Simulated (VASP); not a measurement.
# ZnO in VASP: a series of runs

The runs below take ZnO through single point, with PBE+D3(BJ).

Program: VASP 6.6.1. These are calculated values, not measurements. Logs are shortened: lines on timing, memory, paths and dates and some standing lists are left out, and cuts for length are marked.

### 1 The cell of the first run

The cell holds a slab with vacuum, 4 atoms: a = 3.272 Å, b = 3.272 Å, c = 17.500 Å, α = 90.00°, β = 90.00°, γ = 120.00°.

### 2 Single point, PBE+D3(BJ)

Contents of INCAR:

```
  PREC = Accurate
  ENCUT = 520
  EDIFF = 1E-6
  ISMEAR = 0
  SIGMA = 0.05
  LREAL = F
  LASPH = T
  NELM = 120
  ALGO = Normal
  ISIF = 2
  LWAVE = F
  LCHARG = F
  LDIPOL = T
  IDIPOL = 3
  DIPOL = 0.5 0.5 0.365
  GGA = PE
  IVDW = 12
  NBANDS = 26
  GGA_COMPAT = F
  NELMDL = -8
```

Contents of KPOINTS:

```
regular mesh
0
Gamma
  9 9 1
```

Contents of POSCAR:

```
ZnO
1.0
    3.2718507611      0.0000000000      0.0000000000
   -1.6359253806      2.8335058765      0.0000000000
    0.0000000000      0.0000000000     17.5000000000
Zn O
2 2
Direct
    0.3333333333      0.6666666667      0.2571428571
    1.0000000000      0.0000000000      0.4725714286
    0.6666666667      0.3333333333      0.2571428571
    1.3333333333     -0.3333333333      0.4725714286
```

Potentials or basis: VASP PAW PBE potentials, release 64 (Zn, O).

Launch:

```console
$ cat potpaw_PBE.64/Zn/POTCAR potpaw_PBE.64/O/POTCAR > POTCAR
$ mpirun -np 1 vasp_std > vasp.out
```

OUTCAR:

```text
PREC = Accurate
   ENCUT = 520
   EDIFF = 1E-6
   ISMEAR = 0
   LREAL = F
   LASPH = T
   NELM = 120
   ISIF = 2
   GGA = PE
   IVDW = 12
   NELMDL = -8
 IVDW          = 12

 ion  position               nearest neighbor table
   1  0.333  0.667  0.257-   3 1.89   3 1.89   3 1.89
   2  0.000  0.000  0.473-   4 1.89   4 1.89   4 1.89
   3  0.667  0.333  0.257-   1 1.89   1 1.89   1 1.89
   4  0.333  0.667  0.473-   2 1.89   2 1.89   2 1.89

  LATTYP: Found a hexagonal cell.
 ALAT       =     3.2718507611
 C/A-ratio  =     5.3486547150

  Lattice vectors:

 A1 = (   3.2718507611,   0.0000000000,   0.0000000000)
 A2 = (  -1.6359253806,   2.8335058765,   0.0000000000)
 A3 = (   0.0000000000,   0.0000000000,  17.5000000000)

Analysis of symmetry for initial positions (statically):
=====================================================================
 Subroutine PRICEL returns:
 Original cell was already a primitive cell.

 Routine SETGRP: Setting up the symmetry group for a
 hexagonal supercell.

 Subroutine GETGRP returns: Found  6 space group operations
 (whereof  6 operations were pure point group operations)
 out of a pool of 24 trial point group operations.

The static configuration has the point symmetry C_3v.

Analysis of symmetry for dynamics (positions and initial velocities):
=====================================================================
 Subroutine PRICEL returns:
 Original cell was already a primitive cell.

 Routine SETGRP: Setting up the symmetry group for a
 hexagonal supercell.

 Subroutine GETGRP returns: Found  6 space group operations
 (whereof  6 operations were pure point group operations)
 out of a pool of 24 trial point group operations.

The dynamic configuration has the point symmetry C_3v.

 Subroutine INISYM returns: Found  6 space group operations
 (whereof  6 operations are pure point group operations),
 and found     1 'primitive' translations

----------------------------------------------------------------------------------------

                                     Primitive cell

  volume of cell :     162.2391

  direct lattice vectors                    reciprocal lattice vectors
     3.271850761  0.000000000  0.000000000     0.305637412  0.176459842  0.000000000
    -1.635925381  2.833505876  0.000000000     0.000000000  0.352919685  0.000000000
     0.000000000  0.000000000 17.500000000     0.000000000  0.000000000  0.057142857

[... 78 lines left out ...]
   IBRION =     -1    ionic relax: 0-MD 1-quasi-New 2-CG
   NFREE  =      0    steps in history (QN), initial steepest desc. (CG)
   ISIF   =      2    stress and relaxation
   ISYM   =      2    0-nonsym 1-usesym 2-fastsym
   POTIM  = 0.5000    time-step for ionic-motion
   TEBEG  =    0.0;   TEEND  =   0.0 temperature during run
   PSTRESS=    0.0 pullay stress
   NELECT =      36.0000    total number of electrons
   NUPDOWN=      -1.0000    fix difference up-down
   EMIN   =  10.00;   EMAX   =-10.00  energy-range for DOS
   EFERMI =   0.00;   METHOD = LEGACY
   ISMEAR =     0;   SIGMA  =   0.05  broadening in eV -4-tet -1-fermi 0-gaus
   EFERMI_NEDOS =   21; number of points for ismear=-14 and -15
   IALGO  =     38    algorithm
   IMIX   =      4    mixing-type and parameters
     AMIX     =   0.40;   BMIX     =  1.00
     AMIX_MAG =   1.60;   BMIX_MAG =  1.00
  volume/ion in A,a.u.               =      40.56       273.71
  Fermi-wavevector in a.u.,A,eV,Ry     =   0.991114  1.872935 13.365108  0.982308
  Thomas-Fermi vector in A             =   2.122833
   LORBIT       =      0    0 simple, 1 ext, 2 COOP (PROOUT), +10 PAW based schemes
   GGA     = PE    functional components
   LHFCALC =     F    Hartree Fock is set to
   AEXX    =    0.0000 exact exchange contribution
   IVDW    =    12    specifies the selected vdW correction
   LEPSILON=     F    determine dielectric tensor
   LRPA    =     F    only Hartree local field effects (RPA)
 non-spin polarized calculation
 Gauss-broadening in eV      SIGMA  =   0.05
  energy-cutoff  :      520.00
  volume of cell :      162.24
 maximum number of plane-waves:      4400
   NGX = 13   NGY = 13   NGZ = 65

 number of electron      36.0000043 magnetization

 dipolmoment           0.000000      0.000000     -0.004286 electrons x Angstroem

 Free energy of the ion-electron system (eV)
  ---------------------------------------------------
  ext. energy  EPLUGINS =         0.00000000
  ---------------------------------------------------
  free energy    TOTEN  =       -16.98250761 eV

  energy without entropy =      -16.98250761  energy(sigma->0) =      -16.98250761

 E-fermi :  -3.0682     XC(G=0):  -4.1564

 val. band max:       -3.2800604213   @ k =   0.0000   0.0000   0.0000
 cond. band min:      -2.0188282106   @ k =   0.0000   0.0000   0.0000
 fundamental gap:      1.2612322106
 Fermi energy:        -3.0681656038

 k-point     1 :       0.0000    0.0000    0.0000
  band No.  band energies     occupation
      1     -20.9015      2.00000
      2     -20.8180      2.00000
      3      -9.5304      2.00000
      4      -9.5304      2.00000
      5      -9.4525      2.00000
      6      -9.4525      2.00000
[... 337 lines left out ...]
     25       6.1459      0.00000
     26       6.9612      0.00000

------------------------ aborting loop because EDIFF is reached ----------------------------------------

 vacuum level on the upper side and lower side of the slab       (xc-potential included)        -0.188        -0.111

 Edisp (eV)   -0.44800

 E8    (eV) :    -0.1747

  FORCE on cell =-STRESS in cart. coord.  units (eV):
  Direction    XX          YY          ZZ          XY          YZ          ZX
  --------------------------------------------------------------------------------------
  -------------------------------------------------------------------------------------
  Total       0.44634     0.44634    -0.51255    -0.00000     0.00000     0.00000
  in kB       4.40782     4.40782    -5.06166    -0.00000     0.00000     0.00000
  external pressure =        1.25 kB  Pullay stress =        0.00 kB

 VOLUME and BASIS-vectors are now :
 -----------------------------------------------------------------------------
  energy-cutoff  :      520.00
  volume of cell :      162.24
      direct lattice vectors                 reciprocal lattice vectors
     3.271850761  0.000000000  0.000000000     0.305637412  0.176459842  0.000000000
    -1.635925381  2.833505876  0.000000000     0.000000000  0.352919685  0.000000000
     0.000000000  0.000000000 17.500000000     0.000000000  0.000000000  0.057142857

 POSITION                                       TOTAL-FORCE (eV/Angst)
 -----------------------------------------------------------------------------------
     -0.00000      1.88900      4.50000        -0.000000     -0.000000      0.115334
      0.00000      0.00000      8.27000        -0.000000     -0.000000     -0.101034
      1.63593      0.94450      4.50000         0.000000      0.000000      0.008418
     -0.00000      1.88900      8.27000         0.000000     -0.000000     -0.022718
 -----------------------------------------------------------------------------------
    total drift:                                0.000011     -0.000005     -0.001450

  FREE ENERGIE OF THE ION-ELECTRON SYSTEM (eV)
  ---------------------------------------------------
  free  energy   TOTEN  =       -17.4305119553 eV

  energy  without entropy=      -17.4305119553  energy(sigma->0) =      -17.43051196

 vacuum level on the upper side and lower side of the slab         1.703         1.782
```

stdout:

```text
POSCAR found type information on POSCAR ZnO
 POSCAR found :  2 types and       4 ions
 scaLAPACK will be used
 LDA part: xc-table for (Slater+PW92), standard interpolation
 POSCAR, INCAR and KPOINTS ok, starting setup
 FFT: planning ... GRIDC
 FFT: planning ... GRID_SOFT
 FFT: planning ... GRID
 WAVECAR not read
 entering main loop
```

Run time: 88 s. Hardware: 1 thread of Intel Xeon Platinum 8259CL at 2.50GHz (Skylake/Cascade Lake), shared host; peak memory 0.28 GiB.

Results:

| Quantity | Value |
| --- | --- |
| Free energy | -17.4305 eV |
| Largest force | 0.115 eV/Å |
| Band gap on the k mesh | 1.26 eV, direct |
| Dispersion energy per atom | -0.112 eV |

Forces on the atoms (eV/Å):
```
Zn   0.000  0.000  0.115
Zn   0.000  0.000 -0.101
O    0.000  0.000  0.008
O    0.000  0.000 -0.023
```

### 3 Single point, PBE+D3(BJ)

Contents of INCAR:

```
ALGO     = Normal         # electronic algorithm
DIPOL    = 0.5 0.5 0.380
EDIFF    = 1E-6           # SCF threshold, eV
ENCUT    = 520            # plane-wave cutoff, eV
GGA      = PE             # functional
GGA_COMPAT= F            
IDIPOL   = 3            
ISIF     = 2              # what is computed and relaxed
ISMEAR   = 0              # smearing method
IVDW     = 12             # dispersion correction
LASPH    = T              # aspherical terms in the spheres
LCHARG   = F              # write CHGCAR
LDIPOL   = T            
LREAL    = F              # projectors in reciprocal space
LWAVE    = F              # write WAVECAR
NBANDS   = 26             # bands
NELM     = 120            # most SCF steps
NELMDL   = -8           
PREC     = Accurate       # precision mode
SIGMA    = 0.05           # smearing width, eV
```

Contents of KPOINTS:

```
k-points
0
Gamma
  9 9 1
```

Contents of POSCAR:

```
ZnO
1.0
    3.2718507611      0.0000000000      0.0000000000
   -1.6359253806      2.8335058765      0.0000000000
    0.0000000000      0.0000000000     17.5000000000
Zn O
2 2
Direct
    0.3333333333      0.6666666667      0.2571428571
    1.0000000000      0.0000000000      0.5028571429
    0.6666666667      0.3333333333      0.2571428571
    1.3333333333     -0.3333333333      0.5028571429
```

Potentials or basis: VASP PAW PBE potentials, release 64 (Zn, O).

Launch:

```console
$ cat potpaw_PBE.64/Zn/POTCAR potpaw_PBE.64/O/POTCAR > POTCAR
$ mpirun -np 1 vasp_std > vasp.out
```

Run time: 1.8 min. Hardware: 1 thread of Intel Xeon Platinum 8259CL at 2.50GHz (Skylake/Cascade Lake), shared host; peak memory 0.29 GiB.

The run converged. Its results:

```
Free energy                : -17.3771 eV
Largest force              : 0.069 eV/Å
Band gap on the k mesh     : 1.36 eV, direct
Dispersion energy per atom : -0.102 eV
```

Forces in eV/Å, atoms in the order of the input:
```
Zn   0.000  0.000  0.069
Zn   0.000  0.000 -0.062
O    0.000  0.000  0.010
O    0.000  0.000 -0.017
```

Levels at points of the mesh, in eV from the valence-band top:
```
           k point  band 15  band 16  band 17  band 18  band 19  band 20  band 21  band 22
(0.00, 0.00, 0.00)    -0.03    -0.03     0.00     0.00     1.36     2.05     4.44     5.10
```

### 4 Single point, PBE+D3(BJ)

Contents of INCAR:

```
SYSTEM = ZnO
ALGO = Normal ; DIPOL = 0.5 0.5 0.409
EDIFF = 1E-6 ; ENCUT = 520
GGA = PE ; GGA_COMPAT = .False.
IDIPOL = 3 ; ISIF = 2
ISMEAR = 0 ; IVDW = 12
LASPH = .True. ; LCHARG = .False.
LDIPOL = .True. ; LREAL = .False.
LWAVE = .False. ; NBANDS = 26
NELM = 120 ; NELMDL = -8
PREC = Accurate ; SIGMA = 0.05
```

Contents of KPOINTS:

```
k-points
0
Gamma
  9 9 1
  0 0 0
```

Contents of POSCAR:

```
ZnO
1.0
    3.2718507611      0.0000000000      0.0000000000
   -1.6359253806      2.8335058765      0.0000000000
    0.0000000000      0.0000000000     17.5000000000
Zn O
2 2
Direct
    0.3333333333      0.6666666667      0.2571428571
    1.0000000000      0.0000000000      0.5600000000
    0.6666666667      0.3333333333      0.2571428571
    1.3333333333     -0.3333333333      0.5600000000
```

Launch:

```console
$ cat potpaw_PBE.64/Zn/POTCAR potpaw_PBE.64/O/POTCAR > POTCAR
$ mpirun -np 1 vasp_std > vasp.out
```

Wall time 1.7 min (1 thread of Intel Xeon Platinum 8259CL at 2.50GHz (Skylake/Cascade Lake), shared host); peak memory 0.28 GiB.

It converged, with:

```
Free energy                : -17.3243 eV
Largest force              : 0.027 eV/Å
Band gap on the k mesh     : 1.49 eV, direct
Dispersion energy per atom : -0.091 eV
```

Forces in eV/Å, atoms in the order of the input:
```
Zn   0.000  0.000  0.027
Zn   0.000  0.000 -0.025
O    0.000  0.000  0.004
O    0.000  0.000 -0.006
```

Levels at points of the mesh, in eV from the valence-band top:
| k point | band 14 | band 15 | band 16 | band 17 | band 18 | band 19 | band 20 | band 21 | band 22 | band 23 |
| --- | --- | --- | --- | --- | --- | --- | --- | --- | --- | --- |
| (0.00, 0.00, 0.00) | -2.53 | 0.00 | 0.00 | 0.00 | 0.00 | 1.49 | 1.85 | 4.32 | 5.03 | 5.40 |
